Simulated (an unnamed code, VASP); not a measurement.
# Al16Cu: VASP beside the unnamed code

```
Al Cu
1.0
     5.63242    0.00000    0.00000
     0.00000    7.96545    0.00000
     0.00000    0.00000   21.22935
Al Cu
16 1
Direct
  0.25000 0.25000 0.18842
  0.25000 0.75000 0.18842
  0.75000 0.25000 0.18842
  0.75000 0.75000 0.18842
  0.00000 0.00000 0.25475
  0.00000 0.50000 0.25475
  0.50000 0.00000 0.25475
  0.50000 0.50000 0.25475
  0.25000 0.25000 0.32410
  0.25000 0.75000 0.32410
  0.75000 0.25000 0.32410
  0.75000 0.75000 0.32410
  0.00000 0.00000 0.38764
  0.00000 0.50000 0.38764
  0.50000 0.00000 0.38764
  0.50000 0.50000 0.38764
  0.00000 0.12500 0.52895
```

Alike in both runs: task single point; functional PBE; dispersion D3(BJ); k mesh 5 × 4 × 1; occupations gaussian, width 0.1 eV; no spin polarisation.

|  | VASP | unnamed code |
| --- | --- | --- |
| version | VASP 6.6.1 | unnamed code |
| potentials or method | VASP PAW PBE potentials, release 64 (Al, Cu) | scalar-relativistic, plane waves, PAW |
| plane-wave cutoff (eV) | 520 | 420 |
| valence electrons in the cell | 59 | 67 |

|  | VASP | unnamed code | unnamed code less VASP |
| --- | --- | --- | --- |
| gap on the k mesh at the Fermi level (eV) | none | none | - |
| rms of the force components (eV/Å) | 0.231 | 0.232 | +0.0006 |

Atom by atom the forces differ by 0.002 eV/Å (rms over components). A gap of «none» marks a metal or a gap that the smearing closes. VASP's potentials hold 59 valence electrons a cell and the unnamed code's 67, so a difference there can come from the potentials and not from the codes.

Run times:

|  | VASP | unnamed code |
| --- | --- | --- |
| wall time | not given | 32 s |
| run on | 1 core | 1 thread |
| processor | Intel Xeon 6975P-C (Granite Rapids) | Intel Xeon Platinum 8488C (Sapphire Rapids) |
| launch command | `mpirun -np 1 vasp_std > vasp.out` | `dft run input.yaml --threads 1 --pin off --max-ram 3072MiB --backend cpu --events-out ev --progress --plain --runs-dir out` |

Each run was timed once on a shared host, so it is rough. A time includes anything else that the run computed. The unnamed code was a development build. These times show the scale of the cost.
